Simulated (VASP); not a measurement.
FePt: single point with RPBE+D4

Crystal: FePt.

```
Pt Fe
1.0
     2.71105    0.00000    0.00000
     0.00000    2.71105    0.00000
     0.00000    0.00000    3.70710
Pt Fe
1 1
Direct
  0.50000 0.50000 0.50000
  0.00000 0.00000 0.00000
```

* Program: VASP 6.6.1
* Task: single point
* Functional: RPBE
* Dispersion: D4
* Potentials or basis: VASP PAW PBE potentials, release 64 (Pt, Fe)
* Cutoff: 520 eV
* k mesh: 10 × 10 × 7
* Occupations: fermi-dirac, width 0.05 eV
* Spin: collinear spin, ferromagnetic start
* Starting moments: [0.0, 3.0] μB
* Dipole correction: no
* Further INCAR settings: ALGO = Normal; EDIFF = 1e-06; NBANDS = 20

```
Pressure                                              : -0.5 GPa
Net moment                                            : 3.28 μB per cell
Site moments                                          : Pt +0.33; Fe +2.92 μB
Valence electrons inside the program's atomic spheres : Pt 9.48; Fe 7.00
Dispersion energy per atom                            : -1.021 eV
```

Stress tensor (GPa, compression positive):
```
-0.58  0.00  0.00
 0.00 -0.58  0.00
 0.00  0.00 -0.45
```

Levels at points of the mesh, in eV from the Fermi level:
Spin up:
| k point | band 8 | band 9 | band 10 | band 11 | band 12 | band 13 | band 14 | band 15 |
| --- | --- | --- | --- | --- | --- | --- | --- | --- |
| (0.00, 0.00, 0.00) | -2.01 | -0.56 | -0.44 | -0.44 | 2.27 | 9.88 | 11.76 | 11.76 |
| (0.50, 0.00, 0.00) | -2.61 | -2.23 | -1.68 | 0.12 | 2.06 | 10.50 | 10.61 | 12.68 |
| (0.50, 0.50, 0.00) | -0.53 | -0.53 | 0.55 | 1.62 | 1.62 | 7.71 | 10.20 | 10.94 |
Spin down:
```tsv
k point	band 4	band 5	band 6	band 7	band 8	band 9	band 10	band 11	band 12	band 13
(0.00, 0.00, 0.00)	-2.43	-2.43	-0.84	-0.79	0.60	1.69	1.69	1.73	2.43	10.74
(0.50, 0.00, 0.00)	-3.54	-2.53	-1.42	-1.23	-0.92	0.55	0.69	2.41	2.60	11.28
(0.50, 0.50, 0.00)	-4.87	0.96	1.27	1.69	1.71	1.71	1.73	1.76	1.76	8.54
```

Run time: 38 s on 1 thread of Intel(R) Xeon(R) 6975P-C (Granite Rapids), on a shared host, peak memory 0.19 GiB.

Caveat: the dispersion term is far too large for a dense solid, which distorts pressure and volume; the PAW data sets were made with another functional, which shifts forces and pressure a little; spin-orbit coupling is left out, which moves the levels of the heavy elements.
